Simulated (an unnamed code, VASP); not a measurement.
## Zr27HO54F: VASP beside the unnamed code

```
Zr O F H
1.0
    10.79752    0.00000    0.00000
     5.39876    9.35093    0.00000
     0.00000    0.00000   22.84678
Zr O F H
27 54 1 1
Direct
  0.11111 0.11111 0.14158
  0.44444 0.11111 0.14158
  0.77778 0.11111 0.14158
  0.11111 0.44444 0.14158
  0.44444 0.44444 0.14158
  0.77778 0.44444 0.14158
  0.11111 0.77778 0.14158
  0.44444 0.77778 0.14158
  0.77778 0.77778 0.14158
  0.88762 0.22286 0.26744
  0.22296 0.22220 0.26731
  0.55680 0.22590 0.27001
  0.88804 0.55544 0.26859
  0.22322 0.55505 0.26699
  0.55680 0.55064 0.27000
  0.88804 0.88985 0.26859
  0.22297 0.88817 0.26731
  0.55173 0.89081 0.26841
  0.00135 0.99481 0.39553
  0.33062 0.00135 0.39446
  0.66766 0.99504 0.39774
  0.00139 0.33711 0.39554
  0.33007 0.32963 0.39567
  0.68778 0.32277 0.40210
  0.01106 0.66111 0.39191
  0.33006 0.67366 0.39568
  0.66761 0.67053 0.39771
  0.11460 0.10939 0.42931
  0.44552 0.11019 0.42909
  0.78928 0.09084 0.42762
  0.10781 0.44416 0.42961
  0.36742 0.48298 0.44971
  0.78933 0.45318 0.42763
  0.10782 0.78137 0.42961
  0.44547 0.77766 0.42910
  0.76081 0.78626 0.43335
  0.88889 0.22222 0.17374
  0.22222 0.22222 0.17374
  0.55556 0.22222 0.17374
  0.88889 0.55556 0.17374
  0.22222 0.55556 0.17374
  0.55556 0.55556 0.17374
  0.88889 0.88889 0.17374
  0.22222 0.88889 0.17374
  0.55556 0.88889 0.17374
  0.99792 0.00067 0.30211
  0.32905 0.00215 0.30101
  0.66186 0.01369 0.30465
  0.99792 0.33474 0.30212
  0.33523 0.33008 0.30027
  0.67240 0.33048 0.29685
  0.00645 0.66344 0.29681
  0.33525 0.66801 0.30028
  0.66188 0.65775 0.30463
  0.11052 0.11140 0.23549
  0.44514 0.10859 0.23584
  0.77992 0.10790 0.23490
  0.11138 0.44187 0.23550
  0.44345 0.44494 0.23570
  0.77995 0.44550 0.23489
  0.11139 0.78008 0.23550
  0.44513 0.77961 0.23584
  0.77230 0.78052 0.23897
  0.88940 0.22196 0.36553
  0.22362 0.22290 0.36300
  0.54618 0.25146 0.37014
  0.89031 0.56750 0.36145
  0.22374 0.55479 0.36112
  0.54626 0.53578 0.37017
  0.89034 0.87551 0.36145
  0.22359 0.88685 0.36299
  0.55428 0.88949 0.36077
  0.00000 0.00000 0.10942
  0.33333 0.00000 0.10942
  0.66667 0.00000 0.10942
  0.00000 0.33333 0.10942
  0.33333 0.33333 0.10942
  0.66667 0.33333 0.10942
  0.00000 0.66667 0.10942
  0.33333 0.66667 0.10942
  0.66667 0.66667 0.10942
  0.63219 0.35057 0.48572
  0.44544 0.44398 0.47852
```

Alike in both runs: task single point; functional PBEsol; k mesh 1 × 1 × 1; occupations gaussian, width 0.03 eV; no spin polarisation.

|  | VASP | unnamed code |
| --- | --- | --- |
| version | VASP 6.6.1 | unnamed code |
| potentials or method | VASP PAW PBE potentials, release 64 (Zr_sv, O, F, H) | scalar-relativistic, plane waves, PAW |
| plane-wave cutoff (eV) | 520 | 420 |
| valence electrons in the cell | 656 | 656 |

|  | VASP | unnamed code | unnamed code less VASP |
| --- | --- | --- | --- |
| rms of the force components (eV/Å) | 0.152 | 0.157 | +0.0048 |

VASP's potentials were made for PBE, not for PBEsol. Atom by atom the forces differ by 0.018 eV/Å (rms over components).

Time and hardware:

- unnamed code: 2.8 s of wall time on 1 NVIDIA H100 GPU, with 4 threads of an AMD EPYC 7R13 (Zen 3).

Each run was timed once on a shared host, so it is rough. A time includes anything else that the run computed. The unnamed code was a development build.
